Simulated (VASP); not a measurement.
The system is PdS2, a slab with vacuum.

```
Pd S
1.0
     3.51329    0.00000    0.00000
    -1.75665    3.04260    0.00000
     0.00000    0.00000   29.74127
Pd S
1 2
Direct
  0.00000 0.00000 0.30261
  0.33333 0.66667 0.34482
  0.66667 0.33333 0.26040
```

Base run:

| Item | Value |
| --- | --- |
| Program | VASP 6.6.1 |
| Functional | r2SCAN |
| Potentials or basis | VASP PAW PBE potentials, release 64 (Pd, S) |
| Cutoff | 440 eV |
| k mesh | 6 × 6 × 1 |
| Occupations | gaussian, width 0.01 eV |
| Spin | no spin polarisation |

Its results: band gap on the k mesh 1.66 eV, indirect (least direct gap 1.77 eV); largest force 0.021 eV/Å.

Task: The run is repeated on the same cell with these changes: functional from r2SCAN to PBE; cutoff from 440 eV to 400 eV; further incar settings from ALGO = Normal; EDIFF = 1e-06; NBANDS = 18 to ALGO = Normal; EDIFF = 1e-06; NBANDS = 18; NELMDL = -8. What comes out?

Result: Band gap on the k mesh 1.49 eV, indirect (least direct gap 1.58 eV); largest force 0.050 eV/Å.

Caveats: the PAW data sets were made with another functional, which shifts forces and pressure a little (some runs).

A k mesh can miss the band edges.

Wall times with 3 atoms in the input: PBE single point, 61 s; r2SCAN single point, 2.8 min. They ran on one MPI rank of Intel Xeon 6975P-C. Launch command: `mpirun -np 1 vasp_std > vasp.out`. Each time covers all that its run computed. The hosts were shared with other jobs.
